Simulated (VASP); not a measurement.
# Cd2SnO3 (P-6m2) in VASP: notebook, part 2 of 2

VASP 6.6.1.

**3. Single point, PBE**

This run uses another cell than the first one, of 19.97 Å³/atom.

INCAR

```
SYSTEM = Cd2SnO3
  PREC = Accurate
  ENCUT = 520
  EDIFF = 1E-6
  ISMEAR = 0
  SIGMA = 0.1
  LREAL = .False.
  LASPH = .True.
  NELM = 100
  ALGO = Normal
  ISIF = 2
  LWAVE = .False.
  LCHARG = .True.
  GGA = PE
  LELF = .True.
  LVHAR = .True.
  NBANDS = 37
```

KPOINTS

```
regular mesh
0
Gamma
  6 6 2
  0 0 0
```

POSCAR

```
Cd2SnO3
1.0
    4.0925967300      0.0000000000      0.0000000000
   -2.0462983600      3.5442927300      0.0000000000
    0.0000000000      0.0000000000      8.2605222400
Cd Sn O
2 1 3
Direct
    0.6666666700      0.3333333300      0.2494100000
    0.6666666700      0.3333333300      0.7505900000
    0.0000000000      0.0000000000      0.0000000000
    0.0000000000      0.0000000000      0.5000000000
    0.3333333300      0.6666666700      0.0000000000
    0.3333333300      0.6666666700      0.5000000000
```

Potentials or basis: VASP PAW PBE potentials, release 64 (Cd, Sn_d, O).

On the command line:

```
$ cat potpaw_PBE.64/Cd/POTCAR potpaw_PBE.64/Sn_d/POTCAR potpaw_PBE.64/O/POTCAR > POTCAR
$ mpirun -np 1 vasp_std > vasp.out
```

OUTCAR:

```text
SYSTEM = Cd2SnO3
   PREC = Accurate
   ENCUT = 520
   EDIFF = 1E-6
   ISMEAR = 0
   LREAL = .False.
   LASPH = .True.
   NELM = 100
   ISIF = 2
   GGA = PE

 ion  position               nearest neighbor table
   1  0.667  0.333  0.249-   3 3.13   3 3.13   3 3.13
   2  0.667  0.333  0.751-   3 3.13   3 3.13   3 3.13
   3  0.000  0.000  0.000-   5 2.36   5 2.36   5 2.36   1 3.13   2 3.13   2 3.13   1 3.13   2 3.13
                             1 3.13
   4  0.000  0.000  0.500-
   5  0.333  0.667  0.000-   3 2.36   3 2.36   3 2.36
   6  0.333  0.667  0.500-

  LATTYP: Found a hexagonal cell.
 ALAT       =     4.0925967300
 C/A-ratio  =     2.0184061086

  Lattice vectors:

 A1 = (   4.0925967300,   0.0000000000,   0.0000000000)
 A2 = (  -2.0462983600,   3.5442927300,   0.0000000000)
 A3 = (   0.0000000000,   0.0000000000,   8.2605222400)

Analysis of symmetry for initial positions (statically):
=====================================================================
 Subroutine PRICEL returns:
 Original cell was already a primitive cell.

 Routine SETGRP: Setting up the symmetry group for a
 hexagonal supercell.

 Subroutine GETGRP returns: Found 12 space group operations
 (whereof 12 operations were pure point group operations)
 out of a pool of 24 trial point group operations.

The static configuration has the point symmetry D_3h.

Analysis of symmetry for dynamics (positions and initial velocities):
=====================================================================
 Subroutine PRICEL returns:
 Original cell was already a primitive cell.

 Routine SETGRP: Setting up the symmetry group for a
 hexagonal supercell.

 Subroutine GETGRP returns: Found 12 space group operations
 (whereof 12 operations were pure point group operations)
 out of a pool of 24 trial point group operations.

The dynamic configuration has the point symmetry D_3h.

 Subroutine INISYM returns: Found 12 space group operations
 (whereof 12 operations are pure point group operations),
 and found     1 'primitive' translations

----------------------------------------------------------------------------------------

                                     Primitive cell

  volume of cell :     119.8219

  direct lattice vectors                    reciprocal lattice vectors
     4.092596730  0.000000000  0.000000000     0.244343644  0.141071869  0.000000000
    -2.046298360  3.544292730  0.000000000     0.000000000  0.282143738  0.000000000
     0.000000000  0.000000000  8.260522240     0.000000000  0.000000000  0.121057721

  length of vectors
     4.092596730  4.092596723  8.260522240     0.282143738  0.282143738  0.121057721

  position of ions in fractional coordinates (direct lattice)
     0.666666670  0.333333330  0.249410000
     0.666666670  0.333333330  0.750590000
     0.000000000  0.000000000  0.000000000
     0.000000000  0.000000000  0.500000000
     0.333333330  0.666666670  0.000000000
     0.333333330  0.666666670  0.500000000

  ion indices of the primitive-cell ions
   primitive index   ion index
                 1           1
                 2           2
                 3           3
                 4           4
                 5           5
[... 33 lines left out ...]
  0.500000  0.000000  0.000000      3.000000
  0.166667  0.166667  0.000000      6.000000
  0.333333  0.166667  0.000000     12.000000
  0.333333  0.333333  0.000000      2.000000
  0.000000  0.000000  0.500000      1.000000
  0.166667  0.000000  0.500000      6.000000
  0.333333  0.000000  0.500000      6.000000
  0.500000  0.000000  0.500000      3.000000
  0.166667  0.166667  0.500000      6.000000
  0.333333  0.166667  0.500000     12.000000
  0.333333  0.333333  0.500000      2.000000
   k-points           NKPTS =     14   k-points in BZ     NKDIM =     14   number of bands    NBANDS=     37
   number of dos      NEDOS =    301   number of ions     NIONS =      6
   total plane-waves  NPLWV =  57600
   dimension x,y,z NGX =    30 NGY =   30 NGZ =   64
   dimension x,y,z NGXF=    60 NGYF=   60 NGZF=  128
   ions per type =               2   1   3
   NGX,Y,Z   is equivalent  to a cutoff of  12.19, 12.19, 12.88 a.u.
   NGXF,Y,Z  is equivalent  to a cutoff of  24.37, 24.37, 25.76 a.u.
 SYSTEM =  Cd2SnO3
   PREC   = accura    normal or accurate (medium, high low for compatibility)
   ISTART =      0    job   : 0-new  1-cont  2-samecut
   ICHARG =      2    charge: 1-file 2-atom 10-const
   ISPIN  =      1    spin polarized calculation?
   LNONCOLLINEAR =      F non collinear calculations
   LSORBIT =      F    spin-orbit coupling
   LASPH  =      T    aspherical Exc in radial PAW
   ENCUT  =  520.0 eV  38.22 Ry    6.18 a.u.   7.61  7.61 15.36*2*pi/ulx,y,z
   NELM   =    100;   NELMIN=  2; NELMDL= -5     # of ELM steps
   EDIFF  = 0.1E-05   stopping-criterion for ELM
   LREAL  =      F    real-space projection
   EDIFFG = 0.1E-04   stopping-criterion for IOM
   NSW    =      0    number of steps for IOM
   IBRION =     -1    ionic relax: 0-MD 1-quasi-New 2-CG
   NFREE  =      0    steps in history (QN), initial steepest desc. (CG)
   ISIF   =      2    stress and relaxation
   ISYM   =      2    0-nonsym 1-usesym 2-fastsym
   POTIM  = 0.5000    time-step for ionic-motion
   TEBEG  =    0.0;   TEEND  =   0.0 temperature during run
   PSTRESS=    0.0 pullay stress
   NELECT =      56.0000    total number of electrons
   NUPDOWN=      -1.0000    fix difference up-down
   EMIN   =  10.00;   EMAX   =-10.00  energy-range for DOS
   EFERMI =   0.00;   METHOD = LEGACY
   ISMEAR =     0;   SIGMA  =   0.10  broadening in eV -4-tet -1-fermi 0-gaus
   EFERMI_NEDOS =   21; number of points for ismear=-14 and -15
   IALGO  =     38    algorithm
   IMIX   =      4    mixing-type and parameters
     AMIX     =   0.40;   BMIX     =  1.00
     AMIX_MAG =   1.60;   BMIX_MAG =  1.00
  volume/ion in A,a.u.               =      19.97       134.77
  Fermi-wavevector in a.u.,A,eV,Ry     =   1.270454  2.400809 21.960517  1.614052
  Thomas-Fermi vector in A             =   2.403440
   LORBIT       =      0    0 simple, 1 ext, 2 COOP (PROOUT), +10 PAW based schemes
   GGA     = PE    functional components
   LHFCALC =     F    Hartree Fock is set to
   AEXX    =    0.0000 exact exchange contribution
   IVDW    =     0    specifies the selected vdW correction
   LEPSILON=     F    determine dielectric tensor
   LRPA    =     F    only Hartree local field effects (RPA)
 non-spin polarized calculation
 Gauss-broadening in eV      SIGMA  =   0.10
  energy-cutoff  :      520.00
  volume of cell :      119.82
 maximum number of plane-waves:      3265
   NGX = 15   NGY = 15   NGZ = 31

 number of electron      56.0000024 magnetization

 Free energy of the ion-electron system (eV)
  ---------------------------------------------------
  ext. energy  EPLUGINS =         0.00000000
  ---------------------------------------------------
  free energy    TOTEN  =       -17.62255283 eV

  energy without entropy =      -17.57836014  energy(sigma->0) =      -17.60045648

 E-fermi :   1.6397     XC(G=0):  -9.6333

 val. band max:        1.6312036206   @ k =   0.3333   0.1667   0.5000
 cond. band min:       1.6445747764   @ k =   0.5000   0.0000   0.0000
 fundamental gap:      0.0133711558
 Fermi energy:         1.6396689219

 k-point     1 :       0.0000    0.0000    0.0000
  band No.  band energies     occupation
      1     -19.8300      2.00000
      2     -19.7952      2.00000
      3     -19.7952      2.00000
      4     -19.7654      2.00000
      5     -19.7654      2.00000
      6     -16.0111      2.00000
[... 549 lines left out ...]
     36       7.4392      0.00000
     37       8.3731      0.00000

------------------------ aborting loop because EDIFF is reached ----------------------------------------

  FORCE on cell =-STRESS in cart. coord.  units (eV):
  Direction    XX          YY          ZZ          XY          YZ          ZX
  --------------------------------------------------------------------------------------
  -------------------------------------------------------------------------------------
  Total       -6.8845052     -6.8845051     -4.2291285     -0.0000000      0.0000000      0.0000000
  in kB      -92.0549762    -92.0549759    -56.5490639     -0.0000001      0.0000000      0.0000000
  external PRESSURE =     -80.2196720 kB  Pullay stress =       0.0000000 kB

 VOLUME and BASIS-vectors are now :
 -----------------------------------------------------------------------------
  energy-cutoff  :      520.00
  volume of cell :      119.82
      direct lattice vectors                 reciprocal lattice vectors
     4.092596730  0.000000000  0.000000000     0.244343644  0.141071869  0.000000000
    -2.046298360  3.544292730  0.000000000     0.000000000  0.282143738  0.000000000
     0.000000000  0.000000000  8.260522240     0.000000000  0.000000000  0.121057721

 POSITION                                       TOTAL-FORCE (eV/Angst)
 -----------------------------------------------------------------------------------
      2.04630      1.18143      2.06026        -0.000000      0.000000      1.862391
      2.04630      1.18143      6.20027        -0.000000      0.000000     -1.862391
      0.00000      0.00000      0.00000         0.000000      0.000000      0.000000
      0.00000      0.00000      4.13026        -0.000000      0.000000      0.000000
     -0.00000      2.36286      0.00000         0.000000     -0.000000      0.000000
     -0.00000      2.36286      4.13026        -0.000000      0.000000      0.000000
 -----------------------------------------------------------------------------------
    total drift:                                0.000034     -0.000020     -0.000000

  FREE ENERGIE OF THE ION-ELECTRON SYSTEM (eV)
  ---------------------------------------------------
  free  energy   TOTEN  =       -17.6225528335 eV

  energy  without entropy=      -17.5783601365  energy(sigma->0) =      -17.60045648
```

Wall time 2 min (1 thread of AMD EPYC 7R13 (Zen 3), shared host); peak memory 0.21 GiB.

What came out:

```
Free energy            : -17.6226 eV
Pressure               : -8.0 GPa
Largest force          : 1.862 eV/Å
Band gap on the k mesh : zero (bands 28 and 29 overlap by 0.05 eV)
```

Forces on the atoms (eV/Å):
```
Cd   0.000  0.000  1.862
Cd   0.000  0.000 -1.862
Sn   0.000  0.000  0.000
O    0.000  0.000  0.000
O    0.000  0.000  0.000
O    0.000  0.000  0.000
```

Stress tensor (GPa, compression positive):
```
-9.21  0.00  0.00
 0.00 -9.21  0.00
 0.00  0.00 -5.65
```

Levels at points of the mesh, in eV from the Fermi level:
| k point | band 24 | band 25 | band 26 | band 27 | band 28 | band 29 | band 30 | band 31 | band 32 | band 33 |
| --- | --- | --- | --- | --- | --- | --- | --- | --- | --- | --- |
| (0.00, 0.00, 0.00) | -2.25 | -2.25 | -0.22 | -0.17 | 0.03 | 0.03 | 0.11 | 3.43 | 3.43 | 4.96 |
| (0.50, 0.00, 0.00) | -2.15 | -1.92 | -1.27 | -0.31 | -0.18 | 0.00 | 0.72 | 1.64 | 3.48 | 3.91 |
| (0.00, 0.00, 0.50) | -2.25 | -2.25 | -0.76 | -0.18 | 0.04 | 0.04 | 1.65 | 3.21 | 3.40 | 3.40 |
| (0.50, 0.00, 0.50) | -2.60 | -1.50 | -1.02 | -0.88 | -0.14 | 0.07 | 0.72 | 1.43 | 3.76 | 4.35 |

Caveat: the k points lie up to 0.38 Å⁻¹ apart; semilocal functionals underestimate gaps, and a narrow one can read as zero; spin-orbit coupling is left out, which moves the levels of the heavy elements; forces of over 1 eV/Å act on the atoms, so gaps and moduli don't describe the material at rest.

The gap in the log of VASP goes by the Fermi energy; the results here count the filled bands.